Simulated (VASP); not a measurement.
Runs of VASP 6.6.1 on NaI. It takes space group F-43m (No. 216, cubic). The conventional cell has a = 7.086 Å, b = 7.086 Å, c = 7.086 Å, α = 90.00°, β = 90.00°, γ = 90.00°. Na (site symmetry -43m) has 4 I at 3.07 Å within 4.0 Å. Within 4.0 Å of I (site symmetry -43m) lie 4 Na at 3.07 Å. 

```csv
level,k mesh,gap on the mesh (eV),pressure (GPa)
PBE,4 × 4 × 4,3.82,0.4
PBE0,4 × 4 × 4,5.52,0.2
r2SCAN,4 × 4 × 4,(a),-0.1
HSE06,4 × 4 × 4,4.80,0.2
PBE,6 × 6 × 6,3.82,0.4
```

Alike in all rows: no spin polarisation; cell as given; smearing gaussian 0.01 eV.

Estimate the missing entries.

(a) 4.42.

Caveats: the structure was generated, so it needn't be the stable form of NaI; spin-orbit coupling is left out, which moves the levels of the heavy elements; the PAW data sets were made with another functional, which shifts forces and pressure a little (at least some runs).

A k mesh can miss the band edges, and the runs leave out spin-orbit coupling on I.

Wall-clock times with 2 atoms in the input: PBE single point (2 runs), 10 to 16 s each; r2SCAN single point, 39 s; PBE0 single point, 3.5 min; HSE06 single point, 4.1 min. They ran on one MPI rank of Intel Xeon 6975P-C (Granite Rapids). This isn't a like-for-like benchmark. The hosts were shared with other jobs.
